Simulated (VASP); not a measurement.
Here is a VASP 6.6.1 calculation.

The input INCAR:

```
SYSTEM = InSb3
  ALGO = Normal
  EDIFF = 1E-6
  ENCUT = 500
  GGA = PE
  GGA_COMPAT = .False.
  ISIF = 2
  ISMEAR = 1
  LASPH = .True.
  LCHARG = .False.
  LREAL = .False.
  LWAVE = .False.
  NBANDS = 22
  NELM = 120
  PREC = Accurate
  SIGMA = 0.02
```

KPOINTS

```
k-points
0
Gamma
  3 3 3
  0 0 0
```

Contents of POSCAR:

```
InSb3
1.0
    5.7929078549      0.0000000000      0.0000000000
    0.0000000000      5.7929078549      0.0000000000
    0.0000000000      0.0000000000      5.7929078549
In Sb
1 3
Direct
    0.0000000000      0.0000000000      0.0000000000
    0.5000000000      0.0000000000      0.0000000000
    0.0000000000      0.0000000000      0.5000000000
    0.0000000000      0.5000000000      0.0000000000
```

Potentials or basis: VASP PAW PBE potentials, release 64 (In_d, Sb).

Run with:

```console
$ cat potpaw_PBE.64/In_d/POTCAR potpaw_PBE.64/Sb/POTCAR > POTCAR
$ mpirun -np 1 vasp_std > vasp.out
```

Q: What does it give for the band gap on the k mesh?

A: Zero (bands 14 and 15 overlap by 0.38 eV).

Q: Predict the pressure.

A: -0.4 GPa.

Caveat: the k points lie up to 0.36 Å⁻¹ apart; semilocal functionals underestimate gaps, and a narrow one can read as zero; spin-orbit coupling is left out, which moves the levels of the heavy elements.

Timing: the PBE single point behind this (4 atoms in its input) took 38 s (wall time) on one MPI rank of Intel Xeon 8481C. The host was shared with other jobs.
